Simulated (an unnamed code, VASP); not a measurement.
GaN in VASP and in the unnamed code

Contents of INCAR:

```
SYSTEM = GaN
PREC = Accurate ; ENCUT = 520
EDIFF = 1E-6 ; ISMEAR = 0
SIGMA = 0.04 ; LREAL = .False.
LASPH = .True. ; NELM = 120
ALGO = Normal ; ISIF = 2
LWAVE = .False. ; LCHARG = .False.
LDIPOL = .True. ; IDIPOL = 3
DIPOL = 0.5 0.5 0.640 ; GGA = PS
IVDW = 12 ; NBANDS = 16
GGA_COMPAT = .False. ; NELMDL = -8
```

The input KPOINTS:

```
Automatic mesh
0
Gamma
  12 12 1
  0 0 0
```

POSCAR

```
GaN
1.0
    3.1478354560      0.0000000000      0.0000000000
   -1.5739177280      2.7261054719      0.0000000000
    0.0000000000      0.0000000000     21.3200000000
Ga N
1 1
Direct
    0.3333333333      0.6666666667      0.6388188184
    0.0000000000      0.0000000000      0.6406569268
```

Input for the unnamed code:

```yaml
crystal:
  lattice:
    - [3.147835456, 0.0, 0.0]
    - [-1.573917728, 2.7261054719, 0.0]
    - [0.0, 0.0, 21.32]
  atoms:
    - { symbol: Ga, position: [0.3333333333, 0.6666666667, 0.6388188184] }
    - { symbol: "N", position: [0.0, 0.0, 0.6406569268] }
basis:
  ecutwfc: 420
kpoints:
  mp_grid: { grid: [12, 12, 1] }
hamiltonian:
  xc: pbesol
  dispersion: d3bj
scf:
  occupations: { method: gaussian, width: 0.04 }
  n_extra_bands: 6
  max_iter: 160
output:
  forces: true
  eigenvalues: true
efield:
  axis: 3
  dipole_correction: true
```

Alike in both runs: task single point; functional PBEsol; dispersion D3(BJ); k mesh 12 × 12 × 1; occupations gaussian, width 0.04 eV; no spin polarisation.

|  | VASP | unnamed code |
| --- | --- | --- |
| version | VASP 6.6.1 | unnamed code |
| potentials or method | VASP PAW PBE potentials, release 64 (Ga_d, N), cutoff 520 eV | scalar-relativistic, plane waves, PAW |
| valence electrons in the cell | 18 | 18 |

```tsv
	VASP	unnamed code	unnamed code less VASP
gap on the k mesh at the Fermi level (eV)	2.52	2.51	-0.008
least direct gap on the mesh (eV)	2.68	2.67	-0.014
rms of the force components (eV/Å)	0.081	0.078	-0.0032
```

VASP's potentials were made for PBE, not for PBEsol. Atom by atom the forces differ by 0.003 eV/Å (rms over components).

Cost of the runs:

|  | VASP | unnamed code |
| --- | --- | --- |
| wall time | not given | 2.6 s |
| run on | 1 core | 2 threads |
| processor | AMD EPYC 7R43 (Zen 3) | Intel Xeon Platinum 8488C (Sapphire Rapids) |
| launch command | `mpirun -np 1 vasp_std > vasp.out` | `dft run input.yaml --threads 2 --pin off --max-ram 5120MiB --backend cpu --events-out ev --progress --plain --runs-dir out` |

Each time is that of a single run on a host shared with other jobs, which can slow it. A run may also have computed things that aren't shown. The unnamed code was a development build.
